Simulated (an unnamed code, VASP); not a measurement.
# Two plane-wave programs on TiTe2

File INCAR:

```
SYSTEM = TiTe2
  PREC = Accurate
  ENCUT = 520
  EDIFF = 1E-7
  ISMEAR = -1
  SIGMA = 0.05
  LREAL = .False.
  LASPH = .True.
  NELM = 100
  ALGO = Normal
  ISIF = 2
  LWAVE = .False.
  LCHARG = .True.
  GGA = RP
  LELF = .True.
  LVHAR = .True.
  NBANDS = 19
```

Contents of KPOINTS:

```
Automatic mesh
0
Gamma
  8 8 4
  0 0 0
```

Contents of POSCAR:

```
TiTe2
1.0
    3.7770000000      0.0000000000      0.0000000000
   -1.8885000000      3.2709779501      0.0000000000
    0.0000000000      0.0000000000      6.4980000000
Te Ti
2 1
Direct
    0.3333333333      0.6666666667      0.7372000000
    0.6666666667      0.3333333333      0.2628000000
    0.0000000000      0.0000000000      0.0000000000
```

The input input.yaml:

```yaml
crystal:
  lattice:
    - [3.777, 0.0, 0.0]
    - [-1.8885, 3.2709779501, 0.0]
    - [0.0, 0.0, 6.498]
  atoms:
    - { symbol: Te, position: [0.3333333333, 0.6666666667, 0.7372] }
    - { symbol: Te, position: [0.6666666667, 0.3333333333, 0.2628] }
    - { symbol: Ti, position: [0.0, 0.0, 0.0] }
hamiltonian:
  xc: rpbe
  pseudopotentials: { kind: paw }
kpoints:
  mp_grid: { grid: [8, 8, 4] }
  band_path:
    path:
      - [[0.0, 0.0, 0.0], [0.5, 0.0, 0.0], [0.3333333333, 0.3333333333, 0.0], [0.0, 0.0, 0.0], [0.0, 0.0, 0.5], [0.5, 0.0, 0.5], [0.3333333333, 0.3333333333, 0.5], [0.0, 0.0, 0.5]]
      - [[0.5, 0.0, 0.5], [0.5, 0.0, 0.0]]
      - [[0.3333333333, 0.3333333333, 0.0], [0.3333333333, 0.3333333333, 0.5]]
    npoints: 14
scf:
  occupations: { method: fermi_dirac, width: 0.05 }
  n_extra_bands: 7
output:
  forces: true
  stress: true
  eigenvalues: true
  fatbands: false
```

Alike in both runs: functional RPBE; k mesh 8 × 8 × 4; occupations fermi-dirac, width 0.05 eV; no spin polarisation.

```csv
,VASP,unnamed code
version,VASP 6.6.1,unnamed code
potentials or method,"VASP PAW PBE potentials, release 64 (Te, Ti_sv)",unnamed-code PAW
plane-wave cutoff (eV),520,420
valence electrons in the cell,24,44
task,single point,band structure
```

The unnamed code gave:

| Quantity | Value |
| --- | --- |
| gap on the k mesh at the Fermi level (eV) | none |
| pressure (GPa) | 2.8 |
| traceless stress, the component that is largest in VASP (GPa) | 0.48 |
| rms of the force components (eV/Å) | 0.044 |

Q: Which values does VASP return?

A: gap on the k mesh at the Fermi level (eV): none; pressure (GPa): 2.8; traceless stress, the component that is largest in VASP (GPa): 0.49; rms of the force components (eV/Å): 0.046.

VASP's potentials were made for PBE, not for RPBE. Atom by atom the forces differ by 0.003 eV/Å (rms over components). A gap of «none» marks a metal or a gap that the smearing closes. The functional is the same, so the differences come from potentials, cutoffs and numerics. VASP's potentials hold 24 valence electrons a cell and the unnamed code's 44, so a difference there can come from the potentials and not from the codes.

Neither program's run includes spin-orbit coupling.

Cost of the runs:

- unnamed code: 2.8 s of wall time on 2 threads of an AMD EPYC 9R14 (Zen 4), started by `dft run input.yaml --threads 2 --pin off --max-ram 5632MiB --backend cpu --events-out ev --progress --plain --runs-dir out`.

Each run was timed once on a host shared with other jobs, which can slow it. A time includes anything else that the run computed. The unnamed code was a development build.
